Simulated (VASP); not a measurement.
# ZrSe2 in VASP: single point with PBE+D4

Aim: the single point of ZrSe2 with PBE+D4.

Everything below comes from runs of VASP 6.6.1. Logs are shortened: lines on timing, memory, paths and dates and some standing lists are left out, and cuts for length are marked.

## (1) The cell of the first run

The cell holds a slab with vacuum, 3 atoms: a = 3.711 Å, b = 3.711 Å, c = 24.260 Å, α = 90.00°, β = 90.00°, γ = 120.00°.

## (2) Single point, PBE+D4

Input file INCAR:

```
SYSTEM = ZrSe2
ALGO = Normal ; DIPOL = 0.5 0.5 0.632
EDIFF = 1E-6 ; ENCUT = 400
GGA = PE ; GGA_COMPAT = .FALSE.
IDIPOL = 3 ; ISIF = 2
ISMEAR = 0 ; IVDW = 13
LASPH = .TRUE. ; LCHARG = .FALSE.
LDIPOL = .TRUE. ; LREAL = .FALSE.
LWAVE = .FALSE. ; NBANDS = 19
NELM = 120 ; NELMDL = -8
PREC = Accurate ; SIGMA = 0.04
```

Input file KPOINTS:

```
k-points
0
G
  12 12 1
  0 0 0
```

Input file POSCAR:

```
ZrSe2
1.0
    3.7110028940      0.0000000000      0.0000000000
   -1.8555014470      3.2138227797      0.0000000000
    0.0000000000      0.0000000000     24.2600000000
Se Zr
2 1
Direct
    0.6666666667      0.3333333333      0.5657670135
    0.3333333333      0.6666666667      0.6986325554
    0.0000000000      0.0000000000      0.6321210890
```

Potentials or basis: VASP PAW PBE potentials, release 64 (Se, Zr_sv).

Command:

```sh
> cat potpaw_PBE.64/Se/POTCAR potpaw_PBE.64/Zr_sv/POTCAR > POTCAR
> mpirun -np 1 vasp_std > vasp.out
```

OUTCAR:

```text
SYSTEM = ZrSe2
   EDIFF = 1E-6
   ENCUT = 400
   GGA = PE
   ISIF = 2
   ISMEAR = 0
   IVDW = 13
   LASPH = .TRUE.
   LREAL = .FALSE.
   NELM = 120
   NELMDL = -8
   PREC = Accurate

 ion  position               nearest neighbor table
   1  0.667  0.333  0.566-   3 2.68   3 2.68   3 2.68
   2  0.333  0.667  0.699-   3 2.68   3 2.68   3 2.68
   3  0.000  0.000  0.632-   1 2.68   1 2.68   1 2.68   2 2.68   2 2.68   2 2.68

  LATTYP: Found a hexagonal cell.
 ALAT       =     3.7110028940
 C/A-ratio  =     6.5373163786

  Lattice vectors:

 A1 = (   3.7110028940,   0.0000000000,   0.0000000000)
 A2 = (  -1.8555014470,   3.2138227797,   0.0000000000)
 A3 = (   0.0000000000,   0.0000000000,  24.2600000000)

Analysis of symmetry for initial positions (statically):
=====================================================================
 Subroutine PRICEL returns:
 Original cell was already a primitive cell.

 Routine SETGRP: Setting up the symmetry group for a
 hexagonal supercell.

 Subroutine GETGRP returns: Found  6 space group operations
 (whereof  6 operations were pure point group operations)
 out of a pool of 24 trial point group operations.

The static configuration has the point symmetry C_3v.

Analysis of symmetry for dynamics (positions and initial velocities):
=====================================================================
 Subroutine PRICEL returns:
 Original cell was already a primitive cell.

 Routine SETGRP: Setting up the symmetry group for a
 hexagonal supercell.

 Subroutine GETGRP returns: Found  6 space group operations
 (whereof  6 operations were pure point group operations)
 out of a pool of 24 trial point group operations.

The dynamic configuration has the point symmetry C_3v.

 Subroutine INISYM returns: Found  6 space group operations
 (whereof  6 operations are pure point group operations),
 and found     1 'primitive' translations

----------------------------------------------------------------------------------------

                                     Primitive cell

  volume of cell :     289.3370

  direct lattice vectors                    reciprocal lattice vectors
     3.711002894  0.000000000  0.000000000     0.269468936  0.155577963  0.000000000
    -1.855501447  3.213822780  0.000000000     0.000000000  0.311155925  0.000000000
     0.000000000  0.000000000 24.260000000     0.000000000  0.000000000  0.041220115

  length of vectors
     3.711002894  3.711002894 24.260000000     0.311155925  0.311155925  0.041220115
[... 76 lines left out ...]
   NELM   =    120;   NELMIN=  2; NELMDL= -8     # of ELM steps
   EDIFF  = 0.1E-05   stopping-criterion for ELM
   LREAL  =      F    real-space projection
[... 7 lines left out ...]
   TEBEG  =    0.0;   TEEND  =   0.0 temperature during run
   PSTRESS=    0.0 pullay stress
   NELECT =      24.0000    total number of electrons
   NUPDOWN=      -1.0000    fix difference up-down
   EMIN   =  10.00;   EMAX   =-10.00  energy-range for DOS
   EFERMI =   0.00;   METHOD = LEGACY
   ISMEAR =     0;   SIGMA  =   0.04  broadening in eV -4-tet -1-fermi 0-gaus
   EFERMI_NEDOS =   21; number of points for ismear=-14 and -15
   IALGO  =     38    algorithm
   IMIX   =      4    mixing-type and parameters
     AMIX     =   0.40;   BMIX     =  1.00
     AMIX_MAG =   1.60;   BMIX_MAG =  1.00
  volume/ion in A,a.u.               =      96.45       650.85
  Fermi-wavevector in a.u.,A,eV,Ry     =   0.713966  1.349199  6.935526  0.509747
  Thomas-Fermi vector in A             =   1.801742
   LORBIT       =      0    0 simple, 1 ext, 2 COOP (PROOUT), +10 PAW based schemes
   GGA     = PE    functional components
   LHFCALC =     F    Hartree Fock is set to
   AEXX    =    0.0000 exact exchange contribution
   IVDW    =    13    specifies the selected vdW correction
   LEPSILON=     F    determine dielectric tensor
   LRPA    =     F    only Hartree local field effects (RPA)
 non-spin polarized calculation
 Gauss-broadening in eV      SIGMA  =   0.04
  energy-cutoff  :      400.00
  volume of cell :      289.34
 maximum number of plane-waves:      5358
   NGX = 13   NGY = 13   NGZ = 79

 dipolmoment           0.000000      0.000000     -0.000000 electrons x Angstroem

 number of electron      23.9999996 magnetization

 dipolmoment           0.000000      0.000000      0.000604 electrons x Angstroem

 Free energy of the ion-electron system (eV)
  ---------------------------------------------------
  ext. energy  EPLUGINS =         0.00000000
  ---------------------------------------------------
  free energy    TOTEN  =       -19.55756818 eV

  energy without entropy =      -19.55756797  energy(sigma->0) =      -19.55756808

 E-fermi :  -2.6962     XC(G=0):  -2.9130

 val. band max:       -2.8094794553   @ k =   0.0000   0.0000   0.0000
 cond. band min:      -2.5803109292   @ k =   0.5000   0.0000   0.0000
 fundamental gap:      0.2291685262
 Fermi energy:        -2.6962370141

 k-point     1 :       0.0000    0.0000    0.0000
  band No.  band energies     occupation
      1     -52.2605      2.00000
      2     -30.3204      2.00000
      3     -30.1939      2.00000
      4     -30.1939      2.00000
      5     -15.9903      2.00000
      6     -15.1058      2.00000
[... 395 lines left out ...]
      6     -14.8448      2.00000
[... 11 lines left out ...]
     18       4.3451      0.00000
     19       5.0524      0.00000

------------------------ aborting loop because EDIFF is reached ----------------------------------------

 vacuum level on the upper side and lower side of the slab       (xc-potential included)        -0.005        -0.014

  DFT-D4 for vdW energy calculation

  Edisp (eV):   -0.68932

  FORCE on cell =-STRESS in cart. coord.  units (eV):
  Direction    XX          YY          ZZ          XY          YZ          ZX
  --------------------------------------------------------------------------------------
  -------------------------------------------------------------------------------------
  Total       0.93269     0.93269     0.03403     0.00000    -0.00000     0.00000
  in kB       5.16467     5.16467     0.18846     0.00000    -0.00000     0.00000
  external pressure =        3.51 kB  Pullay stress =        0.00 kB

 VOLUME and BASIS-vectors are now :
 -----------------------------------------------------------------------------
  energy-cutoff  :      400.00
  volume of cell :      289.34
      direct lattice vectors                 reciprocal lattice vectors
     3.711002894  0.000000000  0.000000000     0.269468936  0.155577963  0.000000000
    -1.855501447  3.213822780  0.000000000     0.000000000  0.311155925  0.000000000
     0.000000000  0.000000000 24.260000000     0.000000000  0.000000000  0.041220115

 POSITION                                       TOTAL-FORCE (eV/Angst)
 -----------------------------------------------------------------------------------
      1.85550      1.07127     13.72551         0.000000      0.000000     -0.036212
     -0.00000      2.14255     16.94883        -0.000000      0.000000      0.008032
      0.00000      0.00000     15.33526         0.000000      0.000000      0.028180
 -----------------------------------------------------------------------------------
    total drift:                               -0.000000     -0.000000     -0.000101

  FREE ENERGIE OF THE ION-ELECTRON SYSTEM (eV)
  ---------------------------------------------------
  free  energy   TOTEN  =       -20.2468866691 eV

  energy  without entropy=      -20.2468864598  energy(sigma->0) =      -20.24688656

 vacuum level on the upper side and lower side of the slab         2.500         2.491
```

OSZICAR:

```text
N       E                     dE             d eps       ncg     rms          rms(c)
DAV:   1     0.147752735153E+03    0.14775E+03   -0.91101E+03   914   0.767E+02
DAV:   2    -0.405190361596E+01   -0.15180E+03   -0.14855E+03   995   0.201E+02
DAV:   3    -0.207614942213E+02   -0.16710E+02   -0.16657E+02  1312   0.575E+01
DAV:   4    -0.210870927149E+02   -0.32560E+00   -0.32478E+00  1020   0.848E+00
[... 15 lines left out ...]
DAV:  20    -0.195575373103E+02   -0.36013E-04   -0.12698E-06   766   0.392E-03    0.962E-04
DAV:  21    -0.195575580551E+02   -0.20745E-04   -0.79578E-07   793   0.233E-03    0.933E-04
DAV:  22    -0.195575649657E+02   -0.69106E-05   -0.22286E-07   737   0.126E-03    0.449E-04
DAV:  23    -0.195575674358E+02   -0.24701E-05   -0.64717E-08   705   0.691E-04    0.168E-04
DAV:  24    -0.195575681837E+02   -0.74780E-06   -0.15007E-08   649   0.334E-04
   1 F= -.20246887E+02 E0= -.20246887E+02  d E =-.209398E-06
```

It took 55 s on 1 thread of Intel Xeon (Emerald Rapids), shared host; peak memory 0.33 GiB.

Results:

```
Free energy                : -20.2469 eV
Largest force              : 0.036 eV/Å
Band gap on the k mesh     : 0.23 eV (least direct gap 1.07 eV)
Dispersion energy per atom : -0.230 eV
```

Forces on the atoms (eV/Å):
```
Se   0.000  0.000 -0.036
Se   0.000  0.000  0.008
Zr   0.000  0.000  0.028
```

Caveat: semilocal functionals underestimate gaps, and a narrow one can read as zero.
